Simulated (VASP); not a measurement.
# Hf (P6/mmm) in VASP: further runs

Runs on Hf. Level: r2SCAN. Tasks: single point.

Everything below comes from runs of VASP 6.6.1. Logs are shortened: lines on timing, memory, paths and dates and some standing lists are left out, and cuts for length are marked.

## (1) The cell of the first run

Symmetry: P6/mmm, No. 191, hexagonal system. Conventional cell: a = 4.683 Å, b = 4.683 Å, c = 2.926 Å, α = 90.00°, β = 90.00°, γ = 120.00°. Within 3.6 Å of Hf (site symmetry -6m2) lie 11 Hf at 2.70 to 3.07 Å. Within 3.9 Å of Hf (site symmetry 6/mmm) lie 14 Hf at 2.93 to 3.07 Å.

This isn't the form of Hf at room conditions, which is hcp.

## (2) Single point, r2SCAN (18.52 Å³/atom)

Input file POSCAR:

```
Hf
1.0
    4.6825826142      0.0000000000      0.0000000000
   -2.3412913071      4.0552354992      0.0000000000
    0.0000000000      0.0000000000      2.9259419450
Hf
3
Direct
    0.6666666667      0.3333333333      0.5000000000
    0.3333333333      0.6666666667      0.5000000000
    0.0000000000      0.0000000000      0.0000000000
```

Input file INCAR.step1:

```
SYSTEM = Hf
  ALGO = Normal
  EDIFF = 1E-4
  ENCUT = 520
  GGA = PE
  ISMEAR = 0
  LASPH = .TRUE.
  LCHARG = .FALSE.
  LREAL = .FALSE.
  LWAVE = .TRUE.
  NBANDS = 22
  NELM = 100
  PREC = Accurate
  SIGMA = 0.05
```

Input file INCAR.step2:

```
SYSTEM = Hf
  ALGO = Normal
  EDIFF = 1E-7
  ENCUT = 520
  ISIF = 2
  ISMEAR = 0
  ISTART = 1
  LASPH = .TRUE.
  LCHARG = .FALSE.
  LMIXTAU = .TRUE.
  LREAL = .FALSE.
  LWAVE = .FALSE.
  METAGGA = R2SCAN
  NBANDS = 22
  NELM = 100
  PREC = Accurate
  SIGMA = 0.05
```

Input file KPOINTS:

```
k-points
0
G
  10 10 14
  0 0 0
```

Potentials or basis: VASP PAW PBE potentials, release 64 (Hf_pv).

Launch:

```console
$ cat potpaw_PBE.64/Hf_pv/POTCAR > POTCAR
$ cp INCAR.step1 INCAR
$ mpirun -np 1 vasp_std > vasp.out
$ cp INCAR.step2 INCAR
$ mpirun -np 1 vasp_std > vasp.out
```

OUTCAR:

```text
SYSTEM = Hf
   EDIFF = 1E-7
   ENCUT = 520
   ISIF = 2
   ISMEAR = 0
   ISTART = 1
   LASPH = .TRUE.
   LREAL = .FALSE.
   METAGGA = R2SCAN
   NELM = 100
   PREC = Accurate

 ion  position               nearest neighbor table
   1  0.667  0.333  0.500-   2 2.70   2 2.70   2 2.70   3 3.07   3 3.07   3 3.07   3 3.07   3 3.07
                             3 3.07
   2  0.333  0.667  0.500-   1 2.70   1 2.70   1 2.70   3 3.07   3 3.07   3 3.07   3 3.07   3 3.07
                             3 3.07
   3  0.000  0.000  0.000-   1 3.07   2 3.07   1 3.07   2 3.07   2 3.07   2 3.07   1 3.07   1 3.07
                             1 3.07   1 3.07   2 3.07   2 3.07

  LATTYP: Found a hexagonal cell.
 ALAT       =     4.6825826142
 C/A-ratio  =     0.6248564491

  Lattice vectors:

 A1 = (   4.6825826142,   0.0000000000,   0.0000000000)
 A2 = (  -2.3412913071,   4.0552354992,   0.0000000000)
 A3 = (   0.0000000000,   0.0000000000,   2.9259419450)

Analysis of symmetry for initial positions (statically):
=====================================================================
 Subroutine PRICEL returns:
 Original cell was already a primitive cell.

 Routine SETGRP: Setting up the symmetry group for a
 hexagonal supercell.

 Subroutine GETGRP returns: Found 24 space group operations
 (whereof 24 operations were pure point group operations)
 out of a pool of 24 trial point group operations.

The static configuration has the point symmetry D_6h.

Analysis of symmetry for dynamics (positions and initial velocities):
=====================================================================
 Subroutine PRICEL returns:
 Original cell was already a primitive cell.

 Routine SETGRP: Setting up the symmetry group for a
 hexagonal supercell.

 Subroutine GETGRP returns: Found 24 space group operations
 (whereof 24 operations were pure point group operations)
 out of a pool of 24 trial point group operations.

The dynamic configuration has the point symmetry D_6h.

 Subroutine INISYM returns: Found 24 space group operations
 (whereof 24 operations are pure point group operations),
 and found     1 'primitive' translations

----------------------------------------------------------------------------------------

                                     Primitive cell

  volume of cell :      55.5606

  direct lattice vectors                    reciprocal lattice vectors
     4.682582614  0.000000000  0.000000000     0.213557364  0.123297402  0.000000000
    -2.341291307  4.055235499  0.000000000     0.000000000  0.246594803  0.000000000
     0.000000000  0.000000000  2.925941945     0.000000000  0.000000000  0.341770281

  length of vectors
     4.682582614  4.682582614  2.925941945     0.246594803  0.246594803  0.341770281

  position of ions in fractional coordinates (direct lattice)
     0.666666667  0.333333333  0.500000000
     0.333333333  0.666666667  0.500000000
     0.000000000  0.000000000  0.000000000

  ion indices of the primitive-cell ions
   primitive index   ion index
                 1           1
                 2           2
                 3           3

----------------------------------------------------------------------------------------

 KPOINTS: k-points

Automatic generation of k-mesh.
 Grid dimensions read from file:
 generate k-points for:   10   10   14

 Generating k-lattice:

  Cartesian coordinates                     Fractional coordinates (reciprocal lattice)
     0.021355736  0.012329740  0.000000000     0.100000000  0.000000000  0.000000000
     0.000000000  0.024659480  0.000000000     0.000000000  0.100000000  0.000000000
     0.000000000  0.000000000  0.024412163     0.000000000  0.000000000  0.071428571

  Length of vectors
     0.024659480  0.024659480  0.024412163

  Shift w.r.t. Gamma in fractional coordinates (k-lattice)
     0.000000000  0.000000000  0.000000000

 Subroutine IBZKPT returns following result:
 ===========================================

 Found    112 irreducible k-points:

 Following reciprocal coordinates:
            Coordinates               Weight
  0.000000  0.000000  0.000000      1.000000
  0.100000  0.000000  0.000000      6.000000
  0.200000  0.000000  0.000000      6.000000
  0.300000  0.000000  0.000000      6.000000
  0.400000 -0.000000  0.000000      6.000000
  0.500000 -0.000000  0.000000      3.000000
[... 16 lines left out ...]
  0.300000  0.100000  0.071429     24.000000
  0.400000  0.100000  0.071429     24.000000
 [... further k-points ...]
   k-points           NKPTS =    112   k-points in BZ     NKDIM =    112   number of bands    NBANDS=     22
   number of dos      NEDOS =    301   number of ions     NIONS =      3
   total plane-waves  NPLWV =  31104
   dimension x,y,z NGX =    36 NGY =   36 NGZ =   24
   dimension x,y,z NGXF=    72 NGYF=   72 NGZF=   48
   ions per type =               3
   NGX,Y,Z   is equivalent  to a cutoff of  12.78, 12.78, 13.64 a.u.
   NGXF,Y,Z  is equivalent  to a cutoff of  25.56, 25.56, 27.27 a.u.
 SYSTEM =  Hf
   PREC   = accura    normal or accurate (medium, high low for compatibility)
   ISTART =      1    job   : 0-new  1-cont  2-samecut
   ICHARG =      0    charge: 1-file 2-atom 10-const
   ISPIN  =      1    spin polarized calculation?
   LNONCOLLINEAR =      F non collinear calculations
   LSORBIT =      F    spin-orbit coupling
   LASPH  =      T    aspherical Exc in radial PAW
   ENCUT  =  520.0 eV  38.22 Ry    6.18 a.u.   8.71  8.71  5.44*2*pi/ulx,y,z
   NELM   =    100;   NELMIN=  2; NELMDL=  0     # of ELM steps
   EDIFF  = 0.1E-06   stopping-criterion for ELM
   LREAL  =      F    real-space projection
   EDIFFG = 0.1E-05   stopping-criterion for IOM
   NSW    =      0    number of steps for IOM
   IBRION =     -1    ionic relax: 0-MD 1-quasi-New 2-CG
   NFREE  =      0    steps in history (QN), initial steepest desc. (CG)
   ISIF   =      2    stress and relaxation
   ISYM   =      2    0-nonsym 1-usesym 2-fastsym
   POTIM  = 0.5000    time-step for ionic-motion
   TEBEG  =    0.0;   TEEND  =   0.0 temperature during run
   PSTRESS=    0.0 pullay stress
   NELECT =      30.0000    total number of electrons
   NUPDOWN=      -1.0000    fix difference up-down
   EMIN   =  10.00;   EMAX   =-10.00  energy-range for DOS
   EFERMI =   0.00;   METHOD = LEGACY
   ISMEAR =     0;   SIGMA  =   0.05  broadening in eV -4-tet -1-fermi 0-gaus
   EFERMI_NEDOS =   21; number of points for ismear=-14 and -15
   IALGO  =     38    algorithm
   IMIX   =      4    mixing-type and parameters
     AMIX     =   0.40;   BMIX     =  1.00
     AMIX_MAG =   1.60;   BMIX_MAG =  1.00
  volume/ion in A,a.u.               =      18.52       124.98
  Fermi-wavevector in a.u.,A,eV,Ry     =   1.333090  2.519175 24.179311  1.777129
  Thomas-Fermi vector in A             =   2.461975
   LORBIT       =      0    0 simple, 1 ext, 2 COOP (PROOUT), +10 PAW based schemes
   METAGGA = R2SCAN    functional components
   LHFCALC =     F    Hartree Fock is set to
   AEXX    =    0.0000 exact exchange contribution
   IVDW    =     0    specifies the selected vdW correction
   LEPSILON=     F    determine dielectric tensor
   LRPA    =     F    only Hartree local field effects (RPA)
 non-spin polarized calculation
 Gauss-broadening in eV      SIGMA  =   0.05
  energy-cutoff  :      520.00
  volume of cell :       55.56
 maximum number of plane-waves:      1517
 NGX is ok and might be reduce to    36

 number of electron      29.9999999 magnetization

 Free energy of the ion-electron system (eV)
  ---------------------------------------------------
  ext. energy  EPLUGINS =         0.00000000
  ---------------------------------------------------
  free energy    TOTEN  =      -134.61509350 eV

  energy without entropy =     -134.61194374  energy(sigma->0) =     -134.61351862

 E-fermi :   6.0611     XC(G=0): -13.1512

 val. band max:        6.0571183983   @ k =   0.3000   0.3000   0.2857
 cond. band min:       6.0648165532   @ k =   0.4000   0.2000   0.2143
 fundamental gap:      0.0076981549
 Fermi energy:         6.0610879160

 k-point     1 :       0.0000    0.0000    0.0000
  band No.  band energies     occupation
      1     -25.7347      2.00000
      2     -25.7347      2.00000
      3     -25.5274      2.00000
      4     -25.5274      2.00000
      5     -24.9184      2.00000
      6     -24.5488      2.00000
[... 14 lines left out ...]
     21       9.4478      0.00000
     22       9.4681      0.00000

 k-point     2 :       0.1000    0.0000    0.0000
  band No.  band energies     occupation
      1     -25.8183      2.00000
      2     -25.7895      2.00000
      3     -25.4360      2.00000
      4     -25.4228      2.00000
      5     -24.9080      2.00000
      6     -24.5537      2.00000
[... 14 lines left out ...]
     21       8.9472      0.00000
     22      10.1242      0.00000

 k-point     3 :       0.2000    0.0000    0.0000
  band No.  band energies     occupation
      1     -25.9412      2.00000
      2     -25.8271      2.00000
      3     -25.2918      2.00000
      4     -25.2521      2.00000
      5     -24.8787      2.00000
      6     -24.5891      2.00000
[... 14 lines left out ...]
     21       9.2326      0.00000
     22      10.8539      0.00000

 k-point     4 :       0.3000    0.0000    0.0000
  band No.  band energies     occupation
      1     -26.0420      2.00000
      2     -25.7860      2.00000
      3     -25.1613      2.00000
      4     -25.1473      2.00000
      5     -24.8357      2.00000
      6     -24.7485      2.00000
[... 14 lines left out ...]
     21       9.9208      0.00000
     22      11.5517      0.00000

 k-point     5 :       0.4000   -0.0000    0.0000
  band No.  band energies     occupation
      1     -26.1067      2.00000
      2     -25.6616      2.00000
      3     -25.2532      2.00000
      4     -25.0688      2.00000
      5     -24.7903      2.00000
      6     -24.7766      2.00000
[... 14 lines left out ...]
     21      10.4956      0.00000
     22      10.8058      0.00000

 k-point     6 :       0.5000   -0.0000    0.0000
  band No.  band energies     occupation
      1     -26.1289      2.00000
      2     -25.4857      2.00000
      3     -25.4519      2.00000
      4     -25.0347      2.00000
      5     -24.7672      2.00000
      6     -24.7571      2.00000
[... 14 lines left out ...]
     21       9.6755      0.00000
     22      11.5628      0.00000

 k-point     7 :       0.1000    0.1000    0.0000
  band No.  band energies     occupation
      1     -25.8916      2.00000
      2     -25.8447      2.00000
      3     -25.3177      2.00000
      4     -25.3063      2.00000
      5     -24.8882      2.00000
      6     -24.5627      2.00000
[... 324 lines left out ...]
      6     -24.7631      2.00000
[... 14 lines left out ...]
     21       9.7025      0.00000
     22      11.5961      0.00000

 k-point    21 :       0.1000    0.1000    0.0714
  band No.  band energies     occupation
      1     -25.8808      2.00000
      2     -25.8319      2.00000
      3     -25.3158      2.00000
      4     -25.3017      2.00000
      5     -24.9310      2.00000
      6     -24.6402      2.00000
[... 14 lines left out ...]
     21       9.0806      0.00000
     22      10.8048      0.00000

 k-point    22 :       0.2000    0.1000    0.0714
  band No.  band energies     occupation
      1     -25.9665      2.00000
      2     -25.8370      2.00000
      3     -25.2123      2.00000
      4     -25.1539      2.00000
      5     -24.8991      2.00000
      6     -24.7260      2.00000
[... 14 lines left out ...]
     21       9.5751      0.00000
     22      11.5058      0.00000

 k-point    23 :       0.3000    0.1000    0.0714
  band No.  band energies     occupation
      1     -26.0381      2.00000
      2     -25.7584      2.00000
      3     -25.2207      2.00000
      4     -25.0582      2.00000
      5     -24.8714      2.00000
      6     -24.7768      2.00000
[... 14 lines left out ...]
     21      10.3158      0.00000
     22      10.7794      0.00000

 k-point    24 :       0.4000    0.1000    0.0714
  band No.  band energies     occupation
      1     -26.0770      2.00000
      2     -25.6074      2.00000
      3     -25.3958      2.00000
      4     -25.0096      2.00000
      5     -24.8172      2.00000
      6     -24.7733      2.00000
[... 14 lines left out ...]
     21       9.8859      0.00000
     22      11.2468      0.00000

 [... further k-points ...]

------------------------ aborting loop because EDIFF is reached ----------------------------------------

  FORCE on cell =-STRESS in cart. coord.  units (eV):
  Direction    XX          YY          ZZ          XY          YZ          ZX
  --------------------------------------------------------------------------------------
  -------------------------------------------------------------------------------------
  Total        8.9752477      8.9752477      8.9908157      0.0000000      0.0000000      0.0000000
  in kB      258.8152073    258.8152073    259.2641351      0.0000000      0.0000000      0.0000000
  external PRESSURE =     258.9648499 kB  Pullay stress =       0.0000000 kB

 VOLUME and BASIS-vectors are now :
 -----------------------------------------------------------------------------
  energy-cutoff  :      520.00
  volume of cell :       55.56
      direct lattice vectors                 reciprocal lattice vectors
     4.682582614  0.000000000  0.000000000     0.213557364  0.123297402  0.000000000
    -2.341291307  4.055235499  0.000000000     0.000000000  0.246594803  0.000000000
     0.000000000  0.000000000  2.925941945     0.000000000  0.000000000  0.341770281

 POSITION                                       TOTAL-FORCE (eV/Angst)
 -----------------------------------------------------------------------------------
      2.34129      1.35175      1.46297         0.000000      0.000000      0.000000
     -0.00000      2.70349      1.46297        -0.000000     -0.000000     -0.000000
      0.00000      0.00000      0.00000        -0.000000     -0.000000      0.000000
 -----------------------------------------------------------------------------------
    total drift:                                0.000000      0.000000     -0.000000

  FREE ENERGIE OF THE ION-ELECTRON SYSTEM (eV)
  ---------------------------------------------------
  free  energy   TOTEN  =      -134.6150935025 eV

  energy  without entropy=     -134.6119437420  energy(sigma->0) =     -134.61351862
```

It took 4.9 min on 1 thread of AMD EPYC 9R45 (Zen 5), shared host; peak memory 0.23 GiB.

What came out:

```
Free energy            : -134.6151 eV
Pressure               : 25.9 GPa
Band gap on the k mesh : zero (bands 15 and 16 overlap by 1.01 eV)
```

Caveat: the cell stands under pressure; the PAW data sets were made with another functional, which shifts forces and pressure a little; spin-orbit coupling is left out, which moves the levels of the heavy elements.

## (3) Single point, r2SCAN (22.05 Å³/atom)

This run uses another cell than the first one, of 22.05 Å³/atom.

Input file POSCAR:

```
Hf
1.0
    4.9727051701      0.0000000000      0.0000000000
   -2.4863525851      4.3064890029      0.0000000000
    0.0000000000      0.0000000000      3.0886727302
Hf
3
Direct
    0.6666666667      0.3333333333      0.5000000000
    0.3333333333      0.6666666667      0.5000000000
    0.0000000000      0.0000000000      0.0000000000
```

Input file INCAR.step1:

```
PREC = Accurate
ENCUT = 520
ISMEAR = 0
SIGMA = 0.05
LREAL = False
LASPH = True
NELM = 100
NBANDS = 22
GGA = PE
ALGO = Normal
EDIFF = 1E-4
LWAVE = True
LCHARG = False
```

Input file INCAR.step2:

```
PREC = Accurate
ENCUT = 520
EDIFF = 1E-7
ISMEAR = 0
SIGMA = 0.05
LREAL = False
LASPH = True
NELM = 100
ALGO = Normal
ISIF = 2
LWAVE = False
LCHARG = False
METAGGA = R2SCAN
LMIXTAU = True
NBANDS = 22
ISTART = 1
```

Input file KPOINTS:

```
regular mesh
0
Gamma
  10 10 12
```

Potentials or basis: VASP PAW PBE potentials, release 64 (Hf_pv).

Launch:

```console
$ cat potpaw_PBE.64/Hf_pv/POTCAR > POTCAR
$ cp INCAR.step1 INCAR
$ mpirun -np 1 vasp_std > vasp.out
$ cp INCAR.step2 INCAR
$ mpirun -np 1 vasp_std > vasp.out
```

Run time: 5.1 min. Hardware: 1 thread of AMD EPYC 9R45 (Zen 5), shared host; peak memory 0.24 GiB.

The run converged. Its results:

| Item | Value |
| --- | --- |
| Free energy | -135.3509 eV |
| Pressure | -0.6 GPa |
| Band gap on the k mesh | zero (bands 15 and 16 overlap by 0.84 eV) |

Stress tensor (GPa, compression positive):
```
-0.59  0.00  0.00
 0.00 -0.59  0.00
 0.00  0.00 -0.50
```

Levels at points of the mesh, in eV from the Fermi level:
```tsv
k point	band 11	band 12	band 13	band 14	band 15	band 16	band 17	band 18	band 19	band 20
(0.00, 0.00, 0.00)	-2.56	-0.81	-0.81	-0.73	-0.73	-0.53	1.32	2.36	2.36	3.11
(0.50, 0.00, 0.00)	-4.78	-3.67	-0.46	-0.32	-0.32	0.24	0.84	1.01	1.77	3.22
(0.00, 0.00, 0.50)	-2.62	-2.62	-2.43	-2.03	-2.03	1.46	1.46	2.19	2.19	5.56
(0.50, 0.00, 0.50)	-3.08	-2.13	-1.48	-0.91	-0.85	0.44	0.74	1.22	1.79	3.68
```

Caveat: the PAW data sets were made with another functional, which shifts forces and pressure a little; spin-orbit coupling is left out, which moves the levels of the heavy elements.

The gap in the log of VASP goes by the Fermi energy; the results here count the filled bands.